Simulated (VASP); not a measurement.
Set up this calculation in VASP 6.6.1, as the native input.

```
Task                   : relaxation of the atoms
Functional             : PBE
Potentials or basis    : VASP PAW PBE potentials, release 64 (Si)
Cutoff                 : 520 eV
k mesh                 : 12 × 12 × 12
Occupations            : gaussian, width 0.01 eV
Spin                   : no spin polarisation
Dipole correction      : no
Further INCAR settings : ALGO = Normal; EDIFF = 1e-07; IBRION = 2; EDIFFG = -0.0005; NSW = 80
```

The structure of Si lies in POSCAR:

```
Si
1.0
    0.0210460231      2.7321321031      2.7321321031
    2.7321321031      0.0210460231      2.7321321031
    2.7321321031      2.7321321031      0.0210460231
Si
2
Direct
    0.0000000000      0.0000000000      0.0000000000
    0.2500000000      0.2500000000      0.2500000000
```

The input as run:

INCAR

```
SYSTEM = Si
PREC = Accurate ; ENCUT = 520
EDIFF = 1E-7 ; ISMEAR = 0
SIGMA = 0.01 ; LREAL = .FALSE.
LASPH = .TRUE. ; NELM = 60
ALGO = Normal ; ISIF = 2
LWAVE = .FALSE. ; LCHARG = .FALSE.
GGA = PE ; IBRION = 2
NSW = 80 ; EDIFFG = -5E-4
KPAR = 2
```

KPOINTS

```
regular mesh
0
G
  12 12 12
  0 0 0
```

Potentials or basis: VASP PAW PBE potentials, release 64 (Si).

Run with:

```bash
$ cat potpaw_PBE.64/Si/POTCAR > POTCAR
$ mpirun -np 2 vasp_std > vasp.out
```

It gave:

```json
{"Energy gained by relaxing": "0.3 meV/atom", "Ionic steps": "3", "Pressure after relaxing": "1.3 GPa", "Band gap on the k mesh": "0.54 eV (least direct gap 2.42 eV)"}
```

Wall time 45 s on 2 MPI ranks on Intel(R) Xeon(R) Platinum 8488C (Sapphire Rapids), with other jobs on the host, peak memory 0.18 GiB a rank.
